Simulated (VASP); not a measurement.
# TaNiN2 in VASP: notebook

TaNiN2 is run at these levels: PBE, PBE+U; tasks: single point, relaxation of cell and atoms.

Everything below comes from runs of VASP 6.6.1. Logs are shortened: lines on timing, memory, paths and dates and some standing lists are left out, and cuts for length are marked.

### 1 The cell of the first run

The structure is trigonal, space group R-3m (No. 166). The conventional cell has a = 3.122 Å, b = 3.122 Å, c = 17.480 Å, α = 90.00°, β = 90.00°, γ = 120.00°. Ta (site symmetry -3m) has 6 N at 2.10 Å within 2.8 Å. Ni (site symmetry -3m) has 2 N at 1.83 Å within 2.4 Å. Within 2.4 Å of N (site symmetry 3m) lie 1 Ni at 1.83 Å and 3 Ta at 2.10 Å.

### 2 Single point, PBE

Input file INCAR:

```
PREC = Accurate ; ENCUT = 520
EDIFF = 1E-6 ; ISMEAR = 1
SIGMA = 0.0145 ; LREAL = F
LASPH = T ; NELM = 100
ALGO = Normal ; ISIF = 2
LWAVE = F ; LCHARG = T
GGA = PE ; LELF = T
LVHAR = T ; NBANDS = 24
```

Input file KPOINTS:

```
Automatic mesh
0
Gamma
  7 7 7
```

Input file POSCAR:

```
TaNiN2
1.0
    3.1224155578      0.0000002925      0.0000000911
   -1.5612080322      2.7040910479     -0.0000006761
   -0.0000000011     -1.8027261042      5.8265892119
Ta Ni N
1 1 2
Direct
    0.5000000000      0.0000000000      0.5000000000
    0.0000000000      0.0000000000      0.0000000000
    0.1049509189      0.2099018379      0.3148527568
    0.8950490811      0.7900981621      0.6851472432
```

Potentials or basis: VASP PAW PBE potentials, release 64 (Ta_pv, Ni, N).

Run with:

```sh
$ cat potpaw_PBE.64/Ta_pv/POTCAR potpaw_PBE.64/Ni/POTCAR potpaw_PBE.64/N/POTCAR > POTCAR
$ mpirun -np 1 vasp_std > vasp.out
```

OUTCAR:

```text
PREC = Accurate
   ENCUT = 520
   EDIFF = 1E-6
   ISMEAR = 1
   LREAL = F
   LASPH = T
   NELM = 100
   ISIF = 2
   GGA = PE

 ion  position               nearest neighbor table
   1  0.500  0.000  0.500-   4 2.10   3 2.10   3 2.10   4 2.10   3 2.10   4 2.10
   2  0.000  0.000  0.000-   3 1.83   4 1.83
   3  0.105  0.210  0.315-   2 1.83   1 2.10   1 2.10   1 2.10
   4  0.895  0.790  0.685-   2 1.83   1 2.10   1 2.10   1 2.10

  LATTYP: Found a trigonal (rhomboedric) cell.
 ALAT       =     6.0990952814
 COS(alpha) =     0.8689549646

  Lattice vectors:

 A1 = (  -0.0000000011,  -1.8027261042,   5.8265892119)
 A2 = (   1.5612075245,   0.9013652362,   5.8265886269)
 A3 = (  -1.5612080333,   0.9013649437,   5.8265885358)

Analysis of symmetry for initial positions (statically):
=====================================================================
 Subroutine PRICEL returns:
 Original cell was already a primitive cell.

 Routine SETGRP: Setting up the symmetry group for a
 trigonal (rhombohedral) supercell.

 Subroutine GETGRP returns: Found 12 space group operations
 (whereof 12 operations were pure point group operations)
 out of a pool of 12 trial point group operations.

The static configuration has the point symmetry D_3d.

Analysis of symmetry for dynamics (positions and initial velocities):
=====================================================================
 Subroutine PRICEL returns:
 Original cell was already a primitive cell.

 Routine SETGRP: Setting up the symmetry group for a
 trigonal (rhombohedral) supercell.

 Subroutine GETGRP returns: Found 12 space group operations
 (whereof 12 operations were pure point group operations)
 out of a pool of 12 trial point group operations.

The dynamic configuration has the point symmetry D_3d.

 Subroutine INISYM returns: Found 12 space group operations
 (whereof 12 operations are pure point group operations),
 and found     1 'primitive' translations

----------------------------------------------------------------------------------------

                                     Primitive cell

  volume of cell :      49.1956

  direct lattice vectors                    reciprocal lattice vectors
     3.122415558  0.000000293  0.000000091     0.320264847  0.184905050  0.057208969
    -1.561208032  2.704091048 -0.000000676    -0.000000038  0.369810040  0.114417919
    -0.000000001 -1.802726104  5.826589212    -0.000000005  0.000000040  0.171627008

  length of vectors
     3.122415558  3.122415558  6.099095281     0.374208920  0.387105833  0.171627008

  position of ions in fractional coordinates (direct lattice)
     0.500000000  0.000000000  0.500000000
     0.000000000  0.000000000  0.000000000
     0.104950919  0.209901838  0.314852757
     0.895049081  0.790098162  0.685147243

  ion indices of the primitive-cell ions
   primitive index   ion index
                 1           1
                 2           2
                 3           3
                 4           4

----------------------------------------------------------------------------------------

 KPOINTS: Automatic mesh

Automatic generation of k-mesh.
 Grid dimensions read from file:
 generate k-points for:    7    7    7

 Generating k-lattice:

  Cartesian coordinates                     Fractional coordinates (reciprocal lattice)
     0.045752121  0.026415007  0.008172710     0.142857143 -0.000000000  0.000000000
    -0.000000005  0.052830006  0.016345417     0.000000000  0.142857143 -0.000000000
    -0.000000001  0.000000006  0.024518144    -0.000000000  0.000000000  0.142857143

  Length of vectors
     0.053458417  0.055300833  0.024518144

  Shift w.r.t. Gamma in fractional coordinates (k-lattice)
     0.000000000  0.000000000  0.000000000

 Subroutine IBZKPT returns following result:
 ===========================================

 Found     44 irreducible k-points:

 Following reciprocal coordinates:
            Coordinates               Weight
  0.000000  0.000000  0.000000      1.000000
  0.142857  0.000000 -0.000000      6.000000
  0.285714  0.000000  0.000000      6.000000
  0.428571  0.000000  0.000000      6.000000
  0.000000  0.142857  0.000000      6.000000
  0.142857  0.142857  0.000000     12.000000
[... 16 lines left out ...]
  0.000000  0.142857  0.142857      6.000000
  0.142857  0.142857  0.142857     12.000000
 [... further k-points ...]
   k-points           NKPTS =     44   k-points in BZ     NKDIM =     44   number of bands    NBANDS=     24
   number of dos      NEDOS =    301   number of ions     NIONS =      4
   total plane-waves  NPLWV =  27648
   dimension x,y,z NGX =    24 NGY =   24 NGZ =   48
   dimension x,y,z NGXF=    48 NGYF=   48 NGZF=   96
   ions per type =               1   1   2
   NGX,Y,Z   is equivalent  to a cutoff of  12.78, 12.78, 13.08 a.u.
   NGXF,Y,Z  is equivalent  to a cutoff of  25.56, 25.56, 26.17 a.u.
 SYSTEM =  unknown system
   PREC   = accura    normal or accurate (medium, high low for compatibility)
   ISTART =      0    job   : 0-new  1-cont  2-samecut
   ICHARG =      2    charge: 1-file 2-atom 10-const
   ISPIN  =      1    spin polarized calculation?
   LNONCOLLINEAR =      F non collinear calculations
   LSORBIT =      F    spin-orbit coupling
   LASPH  =      T    aspherical Exc in radial PAW
   ENCUT  =  520.0 eV  38.22 Ry    6.18 a.u.   5.81  5.81 11.34*2*pi/ulx,y,z
   NELM   =    100;   NELMIN=  2; NELMDL= -5     # of ELM steps
   EDIFF  = 0.1E-05   stopping-criterion for ELM
   LREAL  =      F    real-space projection
   EDIFFG = 0.1E-04   stopping-criterion for IOM
   NSW    =      0    number of steps for IOM
   IBRION =     -1    ionic relax: 0-MD 1-quasi-New 2-CG
   NFREE  =      0    steps in history (QN), initial steepest desc. (CG)
   ISIF   =      2    stress and relaxation
   ISYM   =      2    0-nonsym 1-usesym 2-fastsym
   POTIM  = 0.5000    time-step for ionic-motion
   TEBEG  =    0.0;   TEEND  =   0.0 temperature during run
   PSTRESS=    0.0 pullay stress
   NELECT =      31.0000    total number of electrons
   NUPDOWN=      -1.0000    fix difference up-down
   EMIN   =  10.00;   EMAX   =-10.00  energy-range for DOS
   EFERMI =   0.00;   METHOD = LEGACY
   ISMEAR =     1;   SIGMA  =   0.01  broadening in eV -4-tet -1-fermi 0-gaus
   EFERMI_NEDOS =   21; number of points for ismear=-14 and -15
   IALGO  =     38    algorithm
   IMIX   =      4    mixing-type and parameters
     AMIX     =   0.40;   BMIX     =  1.00
     AMIX_MAG =   1.60;   BMIX_MAG =  1.00
  volume/ion in A,a.u.               =      12.30        83.00
  Fermi-wavevector in a.u.,A,eV,Ry     =   1.403524  2.652276 26.801850  1.969880
  Thomas-Fermi vector in A             =   2.526177
   LORBIT       =      0    0 simple, 1 ext, 2 COOP (PROOUT), +10 PAW based schemes
   GGA     = PE    functional components
   LHFCALC =     F    Hartree Fock is set to
   AEXX    =    0.0000 exact exchange contribution
   IVDW    =     0    specifies the selected vdW correction
   LEPSILON=     F    determine dielectric tensor
   LRPA    =     F    only Hartree local field effects (RPA)
 non-spin polarized calculation
 Methfessel and Paxton  Order N= 1 SIGMA  =   0.01
  energy-cutoff  :      520.00
  volume of cell :       49.20
 maximum number of plane-waves:      1340
   NGX = 11   NGY = 11   NGZ = 23

 number of electron      31.0000001 magnetization

 Free energy of the ion-electron system (eV)
  ---------------------------------------------------
  ext. energy  EPLUGINS =         0.00000000
  ---------------------------------------------------
  free energy    TOTEN  =       -35.66996838 eV

  energy without entropy =      -35.66975346  energy(sigma->0) =      -35.66989674

 E-fermi :   5.3947     XC(G=0): -11.6221

 val. band max:        5.3934459139   @ k =   0.4286   0.0000   0.0000
 cond. band min:       5.3989832904   @ k =   0.1429   0.2857   0.0000
 fundamental gap:      0.0055373765
 Fermi energy:         5.3947293787

 k-point     1 :       0.0000    0.0000    0.0000
  band No.  band energies     occupation
      1     -29.9516      2.00000
      2     -29.6234      2.00000
      3     -29.6234      2.00000
      4     -10.8961      2.00000
      5      -8.1944      2.00000
      6      -2.1709      2.00000
[... 16 lines left out ...]
     23      13.2528      0.00000
     24      15.0800      0.00000

 k-point     2 :       0.1429    0.0000   -0.0000
  band No.  band energies     occupation
      1     -29.9290      2.00000
      2     -29.7499      2.00000
      3     -29.6503      2.00000
      4     -10.5172      2.00000
      5      -8.3921      2.00000
      6      -1.7938      2.00000
[... 16 lines left out ...]
     23      14.7926      0.00000
     24      15.1871      0.00000

 k-point     3 :       0.2857    0.0000    0.0000
  band No.  band energies     occupation
      1     -30.0247      2.00000
      2     -29.8764      2.00000
      3     -29.7103      2.00000
      4      -9.6809      2.00000
      5      -8.7475      2.00000
      6      -0.9727      2.00000
[... 16 lines left out ...]
     23      14.5094      0.00000
     24      16.0197      0.00000

 k-point     4 :       0.4286    0.0000    0.0000
  band No.  band energies     occupation
      1     -30.2342      2.00000
      2     -29.8349      2.00000
      3     -29.7578      2.00000
      4      -9.4401      2.00000
      5      -8.4815      2.00000
      6      -1.3563      2.00000
[... 16 lines left out ...]
     23      13.5662      0.00000
     24      16.5942      0.00000

 k-point     5 :       0.0000    0.1429    0.0000
  band No.  band energies     occupation
      1     -29.9291      2.00000
      2     -29.7499      2.00000
      3     -29.6503      2.00000
      4     -10.5093      2.00000
      5      -8.4082      2.00000
      6      -1.7732      2.00000
[... 451 lines left out ...]
 k-point    22 :      -0.2857   -0.0000    0.1429
  band No.  band energies     occupation
      1     -30.0246      2.00000
      2     -29.8764      2.00000
      3     -29.7103      2.00000
      4      -9.7452      2.00000
      5      -8.6587      2.00000
      6      -1.2530      2.00000
[... 16 lines left out ...]
     23      14.2168      0.00000
     24      15.7615      0.00000

 k-point    23 :       0.0000    0.1429    0.1429
  band No.  band energies     occupation
      1     -29.9292      2.00000
      2     -29.7498      2.00000
      3     -29.6503      2.00000
      4     -10.4393      2.00000
      5      -8.5440      2.00000
      6      -1.4753      2.00000
[... 16 lines left out ...]
     23      13.9918      0.00000
     24      15.3525      0.00000

 k-point    24 :       0.1429    0.1429    0.1429
  band No.  band energies     occupation
      1     -29.9311      2.00000
      2     -29.8925      2.00000
      3     -29.7120      2.00000
      4      -9.7810      2.00000
      5      -8.8356      2.00000
      6      -1.0074      2.00000
[... 16 lines left out ...]
     23      14.9328      0.00000
     24      16.6942      0.00000

 [... further k-points ...]
[... 5 lines left out ...]
  --------------------------------------------------------------------------------------
  -------------------------------------------------------------------------------------
  Total        0.1592481      0.1592481      0.2411466      0.0000000      0.0000000     -0.0000000
  in kB        5.1863081      5.1863081      7.8535359      0.0000000      0.0000006     -0.0000001
  external PRESSURE =       6.0753841 kB  Pullay stress =       0.0000000 kB

 VOLUME and BASIS-vectors are now :
 -----------------------------------------------------------------------------
  energy-cutoff  :      520.00
  volume of cell :       49.20
      direct lattice vectors                 reciprocal lattice vectors
     3.122415558  0.000000293  0.000000091     0.320264847  0.184905050  0.057208969
    -1.561208032  2.704091048 -0.000000676    -0.000000038  0.369810040  0.114417919
    -0.000000001 -1.802726104  5.826589212    -0.000000005  0.000000040  0.171627008

 POSITION                                       TOTAL-FORCE (eV/Angst)
 -----------------------------------------------------------------------------------
      1.56121     -0.90136      2.91329         0.000000      0.000000      0.000000
      0.00000      0.00000      0.00000         0.000000      0.000000      0.000000
     -0.00000      0.00000      1.83452         0.000000     -0.000000     -0.004836
      1.56121      0.90136      3.99207        -0.000000      0.000000      0.004836
 -----------------------------------------------------------------------------------
    total drift:                                0.000000     -0.000000     -0.000000

  FREE ENERGIE OF THE ION-ELECTRON SYSTEM (eV)
  ---------------------------------------------------
  free  energy   TOTEN  =       -35.6699683756 eV

  energy  without entropy=      -35.6697534645  energy(sigma->0) =      -35.66989674
```

It took 59 s on 1 thread of AMD EPYC 7R43 (Zen 3), shared host; peak memory 0.17 GiB.

Results:

* Free energy: -35.6700 eV
* Pressure: 0.6 GPa
* Largest force: 0.005 eV/Å
* Band gap on the k mesh: zero (an odd number of electrons rules out a gap without spin polarisation)

Forces in eV/Å, atoms in the order of the input:
```
Ta   0.000  0.000  0.000
Ni   0.000  0.000  0.000
N    0.000  0.000 -0.005
N    0.000  0.000  0.005
```

Caveat: spin-orbit coupling is left out, which moves the levels of the heavy elements; the run has no spin polarisation.

[end of part 1 of 3]
